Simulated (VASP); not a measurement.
# SiAs5 (F-43m) in VASP: further runs

Runs on SiAs5. Level: PBE. Tasks: single point, relaxation of cell and atoms.

Program: VASP 6.6.1. These are calculated values, not measurements. Logs are shortened: lines on timing, memory, paths and dates and some standing lists are left out, and cuts for length are marked.

## Step 1: The cell of the first run

Symmetry: F-43m, No. 216, cubic system. Conventional cell: a = 7.826 Å, b = 7.826 Å, c = 7.826 Å, α = 90.00°, β = 90.00°, γ = 90.00°. Si (site symmetry -43m) has 16 As at 3.25 to 3.39 Å within 4.3 Å. Within 3.6 Å of As (site symmetry 3m) lie 9 As at 2.76 to 3.24 Å and 3 Si at 3.25 Å. Within 4.3 Å of As (site symmetry -43m) lie 12 As at 3.24 Å and 4 Si at 3.39 Å.

The cell was generated, and may not be a known phase.

## Step 2: Single point, PBE

Contents of INCAR:

```
  PREC = Accurate
  ENCUT = 500
  EDIFF = 1E-6
  ISMEAR = 0
  SIGMA = 0.1
  LREAL = False
  LASPH = True
  NELM = 120
  ALGO = Normal
  ISIF = 2
  LWAVE = False
  LCHARG = False
  GGA = PE
  NBANDS = 24
  GGA_COMPAT = False
```

Contents of KPOINTS:

```
Automatic mesh
0
Gamma
  8 8 8
```

Contents of POSCAR:

```
SiAs5
1.0
    0.0000000000      3.9129847977      3.9129847977
    3.9129847977      0.0000000000      3.9129847977
    3.9129847977      3.9129847977      0.0000000000
Si As
1 5
Direct
    0.0000000000      0.0000000000      0.0000000000
    0.6244955000      0.6244955000      0.6244955000
    0.1265135000      0.6244955000      0.6244955000
    0.6244955000      0.6244955000      0.1265135000
    0.6244955000      0.1265135000      0.6244955000
    0.2500000000      0.2500000000      0.2500000000
```

Potentials or basis: VASP PAW PBE potentials, release 64 (Si, As).

Command:

```
> cat potpaw_PBE.64/Si/POTCAR potpaw_PBE.64/As/POTCAR > POTCAR
> mpirun -np 1 vasp_std > vasp.out
```

OUTCAR:

```text
PREC = Accurate
   ENCUT = 500
   EDIFF = 1E-6
   ISMEAR = 0
   LREAL = False
   LASPH = True
   NELM = 120
   ISIF = 2
   GGA = PE

 ion  position               nearest neighbor table
   1  0.000  0.000  0.000-
   2  0.624  0.624  0.624-   3 2.76   4 2.76   5 2.76   3 2.78   5 2.78   4 2.78
   3  0.127  0.624  0.624-   2 2.76   4 2.76   5 2.76   5 2.78   4 2.78   2 2.78
   4  0.624  0.624  0.127-   2 2.76   3 2.76   5 2.76   5 2.78   3 2.78   2 2.78
   5  0.624  0.127  0.624-   2 2.76   3 2.76   4 2.76   3 2.78   4 2.78   2 2.78
   6  0.250  0.250  0.250-

  LATTYP: Found a face centered cubic cell.
 ALAT       =     7.8259695954

  Lattice vectors:

 A1 = (   0.0000000000,   3.9129847977,   3.9129847977)
 A2 = (   3.9129847977,   0.0000000000,   3.9129847977)
 A3 = (   3.9129847977,   3.9129847977,   0.0000000000)

Analysis of symmetry for initial positions (statically):
=====================================================================
 Subroutine PRICEL returns:
 Original cell was already a primitive cell.

 Routine SETGRP: Setting up the symmetry group for a
 face centered cubic supercell.

 Subroutine GETGRP returns: Found 24 space group operations
 (whereof 24 operations were pure point group operations)
 out of a pool of 48 trial point group operations.

The static configuration has the point symmetry T_d .

Analysis of symmetry for dynamics (positions and initial velocities):
=====================================================================
 Subroutine PRICEL returns:
 Original cell was already a primitive cell.

 Routine SETGRP: Setting up the symmetry group for a
 face centered cubic supercell.

 Subroutine GETGRP returns: Found 24 space group operations
 (whereof 24 operations were pure point group operations)
 out of a pool of 48 trial point group operations.

The dynamic configuration has the point symmetry T_d .

 Subroutine INISYM returns: Found 24 space group operations
 (whereof 24 operations are pure point group operations),
 and found     1 'primitive' translations

----------------------------------------------------------------------------------------

                                     Primitive cell

  volume of cell :     119.8269

  direct lattice vectors                    reciprocal lattice vectors
     0.000000000  3.912984798  3.912984798    -0.127779694  0.127779694  0.127779694
     3.912984798  0.000000000  3.912984798     0.127779694 -0.127779694  0.127779694
     3.912984798  3.912984798  0.000000000     0.127779694  0.127779694 -0.127779694

  length of vectors
     5.533796170  5.533796170  5.533796170     0.221320922  0.221320922  0.221320922

  position of ions in fractional coordinates (direct lattice)
     0.000000000  0.000000000  0.000000000
     0.624495500  0.624495500  0.624495500
     0.126513500  0.624495500  0.624495500
     0.624495500  0.624495500  0.126513500
     0.624495500  0.126513500  0.624495500
     0.250000000  0.250000000  0.250000000

  ion indices of the primitive-cell ions
   primitive index   ion index
                 1           1
                 2           2
                 3           3
                 4           4
                 5           5
                 6           6

----------------------------------------------------------------------------------------

 KPOINTS: Automatic mesh

Automatic generation of k-mesh.
 Grid dimensions read from file:
 generate k-points for:    8    8    8

 Generating k-lattice:

  Cartesian coordinates                     Fractional coordinates (reciprocal lattice)
    -0.015972462  0.015972462  0.015972462     0.125000000  0.000000000  0.000000000
     0.015972462 -0.015972462  0.015972462     0.000000000  0.125000000  0.000000000
     0.015972462  0.015972462 -0.015972462     0.000000000  0.000000000  0.125000000

  Length of vectors
     0.027665115  0.027665115  0.027665115

  Shift w.r.t. Gamma in fractional coordinates (k-lattice)
     0.000000000  0.000000000  0.000000000

 Subroutine IBZKPT returns following result:
 ===========================================

 Found     29 irreducible k-points:

 Following reciprocal coordinates:
            Coordinates               Weight
  0.000000  0.000000  0.000000      1.000000
  0.125000  0.000000  0.000000      8.000000
  0.250000  0.000000  0.000000      8.000000
  0.375000  0.000000  0.000000      8.000000
  0.500000  0.000000  0.000000      4.000000
  0.125000  0.125000  0.000000      6.000000
[... 16 lines left out ...]
  0.500000  0.250000  0.125000     48.000000
 -0.375000  0.250000  0.125000     24.000000
 [... further k-points ...]
   k-points           NKPTS =     29   k-points in BZ     NKDIM =     29   number of bands    NBANDS=     24
   number of dos      NEDOS =    301   number of ions     NIONS =      6
   total plane-waves  NPLWV =  64000
   dimension x,y,z NGX =    40 NGY =   40 NGZ =   40
   dimension x,y,z NGXF=    80 NGYF=   80 NGZF=   80
[... 28 lines left out ...]
   ISMEAR =     0;   SIGMA  =   0.10  broadening in eV -4-tet -1-fermi 0-gaus
   EFERMI_NEDOS =   21; number of points for ismear=-14 and -15
   IALGO  =     38    algorithm
   IMIX   =      4    mixing-type and parameters
     AMIX     =   0.40;   BMIX     =  1.00
     AMIX_MAG =   1.60;   BMIX_MAG =  1.00
  volume/ion in A,a.u.               =      19.97       134.77
  Fermi-wavevector in a.u.,A,eV,Ry     =   1.020209  1.927916 14.161315  1.040827
  Thomas-Fermi vector in A             =   2.153766
   LORBIT       =      0    0 simple, 1 ext, 2 COOP (PROOUT), +10 PAW based schemes
   GGA     = PE    functional components
   LHFCALC =     F    Hartree Fock is set to
   AEXX    =    0.0000 exact exchange contribution
   IVDW    =     0    specifies the selected vdW correction
   LEPSILON=     F    determine dielectric tensor
   LRPA    =     F    only Hartree local field effects (RPA)
 non-spin polarized calculation
 Gauss-broadening in eV      SIGMA  =   0.10
  energy-cutoff  :      500.00
  volume of cell :      119.83
 maximum number of plane-waves:      3071
   NGX = 21   NGY = 21   NGZ = 21

 number of electron      29.0000007 magnetization

 Free energy of the ion-electron system (eV)
  ---------------------------------------------------
  ext. energy  EPLUGINS =         0.00000000
  ---------------------------------------------------
  free energy    TOTEN  =       -24.55347629 eV

  energy without entropy =      -24.53352838  energy(sigma->0) =      -24.54350233

 E-fermi :   6.1602     XC(G=0): -10.4244

 val. band max:        6.1564130609   @ k =  -0.3750   0.3750   0.1250
 cond. band min:       6.1679012557   @ k =   0.5000   0.3750   0.0000
 fundamental gap:      0.0114881949
 Fermi energy:         6.1602369016

 k-point     1 :       0.0000    0.0000    0.0000
  band No.  band energies     occupation
      1      -8.8344      2.00000
      2      -3.6878      2.00000
      3      -3.2604      2.00000
      4      -3.2604      2.00000
      5      -3.2604      2.00000
      6      -1.5662      2.00000
[... 16 lines left out ...]
     23      12.8751      0.00000
     24      12.8848      0.00000

 k-point     2 :       0.1250    0.0000    0.0000
  band No.  band energies     occupation
      1      -8.7403      2.00000
      2      -4.0406      2.00000
      3      -3.5807      2.00000
      4      -3.3048      2.00000
      5      -3.3048      2.00000
      6      -1.1059      2.00000
[... 16 lines left out ...]
     23      12.6572      0.00000
     24      12.6572      0.00000

 k-point     3 :       0.2500    0.0000    0.0000
  band No.  band energies     occupation
      1      -8.4671      2.00000
      2      -5.0259      2.00000
      3      -3.7251      2.00000
      4      -3.4030      2.00000
      5      -3.4030      2.00000
      6      -0.8468      2.00000
[... 16 lines left out ...]
     23      12.1227      0.00000
     24      12.1227      0.00000
[... 514 lines left out ...]
 k-point    23 :       0.5000    0.2500    0.1250
  band No.  band energies     occupation
      1      -7.8232      2.00000
      2      -5.9583      2.00000
      3      -4.7601      2.00000
      4      -3.7321      2.00000
      5      -3.1435      2.00000
      6      -1.1010      2.00000
[... 16 lines left out ...]
     23      10.3862      0.00000
     24      10.8232      0.00000

 k-point    24 :      -0.3750    0.2500    0.1250
  band No.  band energies     occupation
      1      -7.5420      2.00000
      2      -6.3667      2.00000
      3      -4.8387      2.00000
      4      -3.7957      2.00000
      5      -3.1112      2.00000
      6      -1.1524      2.00000
[... 16 lines left out ...]
     23      10.0063      0.00000
     24      10.4480      0.00000

 [... further k-points ...]

------------------------ aborting loop because EDIFF is reached ----------------------------------------

  FORCE on cell =-STRESS in cart. coord.  units (eV):
  Direction    XX          YY          ZZ          XY          YZ          ZX
  --------------------------------------------------------------------------------------
  -------------------------------------------------------------------------------------
  Total        0.0557617      0.0557617      0.0557617      0.0000000     -0.0000000      0.0000000
  in kB        0.7455758      0.7455758      0.7455758      0.0000000     -0.0000000      0.0000000
  external PRESSURE =       0.7455758 kB  Pullay stress =       0.0000000 kB

 VOLUME and BASIS-vectors are now :
 -----------------------------------------------------------------------------
  energy-cutoff  :      500.00
  volume of cell :      119.83
      direct lattice vectors                 reciprocal lattice vectors
     0.000000000  3.912984798  3.912984798    -0.127779694  0.127779694  0.127779694
     3.912984798  0.000000000  3.912984798     0.127779694 -0.127779694  0.127779694
     3.912984798  3.912984798  0.000000000     0.127779694  0.127779694 -0.127779694

 POSITION                                       TOTAL-FORCE (eV/Angst)
 -----------------------------------------------------------------------------------
      0.00000      0.00000      0.00000         0.000000      0.000000      0.000000
      4.88728      4.88728      4.88728        -0.002407     -0.002407     -0.002407
      4.88728      2.93869      2.93869        -0.002407      0.002407      0.002407
      2.93869      2.93869      4.88728         0.002407      0.002407     -0.002407
      2.93869      4.88728      2.93869         0.002407     -0.002407      0.002407
      1.95649      1.95649      1.95649         0.000000      0.000000      0.000000
 -----------------------------------------------------------------------------------
    total drift:                               -0.000000     -0.000000     -0.000000

  FREE ENERGIE OF THE ION-ELECTRON SYSTEM (eV)
  ---------------------------------------------------
  free  energy   TOTEN  =       -24.5534762906 eV

  energy  without entropy=      -24.5335283758  energy(sigma->0) =      -24.54350233
```

It took 55 s on 1 thread of Intel Xeon (Emerald Rapids), shared host; peak memory 0.26 GiB.

What came out:

```
Free energy            : -24.5535 eV
Pressure               : 0.1 GPa
Largest force          : 0.004 eV/Å
Band gap on the k mesh : zero (an odd number of electrons rules out a gap without spin polarisation)
```

Forces in eV/Å, atoms in the order of the input:
```
Si   0.000  0.000  0.000
As  -0.002 -0.002 -0.002
As  -0.002  0.002  0.002
As   0.002  0.002 -0.002
As   0.002 -0.002  0.002
As   0.000  0.000  0.000
```

Levels at points of the mesh, in eV from the Fermi level:
| k point | band 13 | band 14 | band 15 | band 16 | band 17 | band 18 |
| --- | --- | --- | --- | --- | --- | --- |
| (0.00, 0.00, 0.00) | -2.20 | -2.20 | -2.20 | 2.47 | 2.47 | 2.47 |
| (0.50, 0.00, 0.00) | -1.55 | -1.55 | -0.03 | 0.21 | 1.47 | 1.47 |
| (0.50, 0.50, 0.00) | -0.96 | -0.83 | -0.67 | -0.65 | 0.39 | 0.98 |

Caveat: an odd number of electrons without spin polarisation forces a metal; a magnetic or distorted state may lie lower.

## Step 3: Single point, PBE

This run uses another cell than the first one, of 21.71 Å³/atom.

Contents of INCAR:

```
PREC = Accurate
ENCUT = 500
EDIFF = 1E-6
ISMEAR = 0
SIGMA = 0.1
LREAL = F
LASPH = T
NELM = 120
ALGO = Normal
ISIF = 2
LWAVE = F
LCHARG = T
GGA = PE
LELF = T
LVHAR = T
NBANDS = 24
GGA_COMPAT = F
```

Contents of KPOINTS:

```
Automatic mesh
0
Gamma
  4 4 4
```

Contents of POSCAR:

```
SiAs5
1.0
    0.0000000000      4.0237038400      4.0237038400
    4.0237038400      0.0000000000      4.0237038400
    4.0237038400      4.0237038400      0.0000000000
Si As
1 5
Direct
    0.0000000000      0.0000000000      0.0000000000
    0.3750000000      0.3750000000      0.8750000000
    0.3750000000      0.8750000000      0.3750000000
    0.8750000000      0.3750000000      0.3750000000
    0.3750000000      0.3750000000      0.3750000000
    0.7500000000      0.7500000000      0.7500000000
```

Potentials or basis: VASP PAW PBE potentials, release 64 (Si, As).

Command:

```
> cat potpaw_PBE.64/Si/POTCAR potpaw_PBE.64/As/POTCAR > POTCAR
> mpirun -np 1 vasp_std > vasp.out
```

It took 38 s on 1 thread of Intel Xeon 8481C, shared host; peak memory 0.25 GiB.

Results (log left out):

- Free energy: -24.7380 eV
- Pressure: -5.8 GPa
- Band gap on the k mesh: zero (an odd number of electrons rules out a gap without spin polarisation)

Levels at points of the mesh, in eV from the Fermi level:
| k point | band 13 | band 14 | band 15 | band 16 | band 17 | band 18 |
| --- | --- | --- | --- | --- | --- | --- |
| (0.00, 0.00, 0.00) | -2.04 | -2.04 | -2.04 | 2.14 | 2.14 | 2.14 |
| (0.50, 0.00, 0.00) | -1.40 | -1.40 | -0.30 | -0.01 | 1.24 | 1.24 |
| (0.50, 0.50, 0.00) | -0.86 | -0.84 | -0.83 | -0.77 | 0.34 | 0.84 |

Caveat: the cell stands under tension; an odd number of electrons without spin polarisation forces a metal; a magnetic or distorted state may lie lower.

## Step 4: Single point, PBE

This run uses another cell than the first one, of 19.90 Å³/atom.

INCAR is that of step 3.

Contents of KPOINTS:

```
regular mesh
0
Gamma
  4 4 4
```

Contents of POSCAR:

```
SiAs5
1.0
    0.0000000000      3.9080758524      3.9080758524
    3.9080758524      0.0000000000      3.9080758524
    3.9080758524      3.9080758524      0.0000000000
Si As
1 5
Direct
    0.0000000000      0.0000000000      0.0000000000
    0.3746053032      0.3746053032      0.8761840904
    0.3746053032      0.8761840904      0.3746053032
    0.8761840904      0.3746053032      0.3746053032
    0.3746053032      0.3746053032      0.3746053032
    0.7500000000      0.7500000000      0.7500000000
```

Command:

```
> cat potpaw_PBE.64/Si/POTCAR potpaw_PBE.64/As/POTCAR > POTCAR
> mpirun -np 1 vasp_std > vasp.out
```

Wall time 26 s (1 thread of Intel Xeon (Emerald Rapids), shared host); peak memory 0.23 GiB.

Results (log left out):

* Free energy: -24.9600 eV
* Pressure: -0.3 GPa
* Largest force: 0.031 eV/Å
* Band gap on the k mesh: zero (an odd number of electrons rules out a gap without spin polarisation)

Forces in eV/Å, atoms in the order of the input:
```
Si   0.000  0.000  0.000
As   0.018  0.018 -0.018
As   0.018 -0.018  0.018
As  -0.018  0.018  0.018
As  -0.018 -0.018 -0.018
As   0.000  0.000  0.000
```

Levels at points of the mesh, in eV from the Fermi level:
```csv
k point,band 12,band 13,band 14,band 15,band 16,band 17,band 18,band 19
"(0.00, 0.00, 0.00)",-3.38,-2.46,-2.46,-2.46,2.26,2.26,2.26,3.65
"(0.50, 0.00, 0.00)",-2.12,-1.74,-1.74,-0.21,0.01,1.25,1.25,1.61
"(0.50, 0.50, 0.00)",-1.48,-1.10,-1.08,-0.93,-0.84,0.23,0.77,0.77
```

Caveat: an odd number of electrons without spin polarisation forces a metal; a magnetic or distorted state may lie lower.

## Step 5: Relaxation of cell and atoms, PBE

This run uses another cell than the first one, of 19.90 Å³/atom.

Contents of INCAR:

```
SYSTEM = SiAs5
PREC = Accurate
ENCUT = 500
EDIFF = 1E-7
ISMEAR = 0
SIGMA = 0.1
LREAL = .FALSE.
LASPH = .TRUE.
NELM = 120
ALGO = Normal
ISIF = 3
LWAVE = .FALSE.
LCHARG = .FALSE.
GGA = PE
IBRION = 2
NSW = 100
EDIFFG = -0.01
GGA_COMPAT = .FALSE.
NELMIN = 4
```

Contents of KPOINTS:

```
Automatic mesh
0
G
  8 8 8
  0 0 0
```

Contents of POSCAR:

```
SiAs5
1.0
    0.0000000000      3.9080758524      3.9080758524
    3.9080758524      0.0000000000      3.9080758524
    3.9080758524      3.9080758524      0.0000000000
Si As
1 5
Direct
    0.0000000000      0.0000000000      0.0000000000
    0.6253946968      0.6253946968      0.6253946968
    0.1238159096      0.6253946968      0.6253946968
    0.6253946968      0.6253946968      0.1238159096
    0.6253946968      0.1238159096      0.6253946968
    0.2500000000      0.2500000000      0.2500000000
```

Command:

```
> cat potpaw_PBE.64/Si/POTCAR potpaw_PBE.64/As/POTCAR > POTCAR
> mpirun -np 1 vasp_std > vasp.out
```

Wall time 3.9 min (1 thread of Intel Xeon 8481C, shared host); peak memory 0.27 GiB.

The run converged. Its results:

```yaml
Free_energy: -24.5535 eV
Relaxed_volume: 19.99 Å³/atom
Relaxed_cell: a = 5.536 Å, b = 5.536 Å, c = 5.536 Å, α = 60.00°, β = 60.00°, γ = 60.00°
Space_group_after_relaxing_to_0.1_Å: F-43m (No. 216)
Energy_gained_by_relaxing: 0.4 meV/atom
Ionic_steps: 5
Pressure_after_relaxing: 0.0 GPa
Largest_force_after_relaxing: 0.005 eV/Å
Band_gap_on_the_k_mesh: zero (an odd number of electrons rules out a gap without spin polarisation)
```

Forces in eV/Å, atoms in the order of the input:
```
Si   0.000  0.000  0.000
As  -0.003 -0.003 -0.003
As  -0.003  0.003  0.003
As   0.003  0.003 -0.003
As   0.003 -0.003  0.003
As   0.000  0.000  0.000
```

The path:
| step | energy change (eV) | largest force (eV/Å) | pressure (GPa) | volume (Å³) |
| --- | --- | --- | --- | --- |
| 1 | 0.0000 | 0.0732 | 0.35 | 119.38 |
| 2 | -0.0014 | 0.0506 | -0.09 | 120.12 |
| 3 | -0.0015 | 0.0479 | -0.15 | 120.22 |
| 4 | -0.0021 | 0.0302 | -0.09 | 120.11 |
| 5 | -0.0025 | 0.0049 | 0.00 | 119.96 |

Final structure:
```yaml
crystal:
  lattice:
    - [0.00000, 3.91438, 3.91438]
    - [3.91438, 0.00000, 3.91438]
    - [3.91438, 3.91438, 0.00000]
  atoms:
    - { symbol: Si, position: [0.00000, 0.00000, 0.00000] }
    - { symbol: As, position: [0.62450, 0.62450, 0.62450] }
    - { symbol: As, position: [0.12650, 0.62450, 0.62450] }
    - { symbol: As, position: [0.62450, 0.62450, 0.12650] }
    - { symbol: As, position: [0.62450, 0.12650, 0.62450] }
    - { symbol: As, position: [0.25000, 0.25000, 0.25000] }
```

Levels at points of the mesh, in eV from the Fermi level:
```
           k point  band 13  band 14  band 15  band 16  band 17  band 18
(0.00, 0.00, 0.00)    -2.20    -2.20    -2.20     2.47     2.47     2.47
(0.50, 0.00, 0.00)    -1.54    -1.54    -0.04     0.21     1.47     1.47
(0.50, 0.50, 0.00)    -0.96    -0.83    -0.67    -0.65     0.39     0.98
```

Caveat: an odd number of electrons without spin polarisation forces a metal; a magnetic or distorted state may lie lower.

## Step 6: Overview

```tsv
task	cell	k mesh	gap on the mesh (eV)	pressure (GPa)
single point	a = 5.534 Å, angles 60.0°, 6 atoms, atomic positions A	8 × 8 × 8	none	0.1
single point	a = 5.690 Å, angles 60.0°, 6 atoms, atomic positions B	4 × 4 × 4	none	-5.8
single point	a = 5.527 Å, angles 60.0°, 6 atoms, atomic positions C	4 × 4 × 4	none	-0.3
relaxation of cell and atoms	relaxed from a = 5.527 Å, angles 60.0°, 6 atoms, atomic positions C	8 × 8 × 8	none	0.0
```

Alike in all rows: level PBE; potentials or basis VASP PAW PBE potentials, release 64 (Si, As); no spin polarisation; cutoff (eV) 500; smearing gaussian 0.1 eV.

Caveats: an odd number of electrons without spin polarisation forces a metal; a magnetic or distorted state may lie lower; the cell stands under tension (at least some runs).

Total energies depend on the potentials used, so only differences within one code and one set of settings carry meaning.

The gap in the log of VASP goes by the Fermi energy; the results here count the filled bands.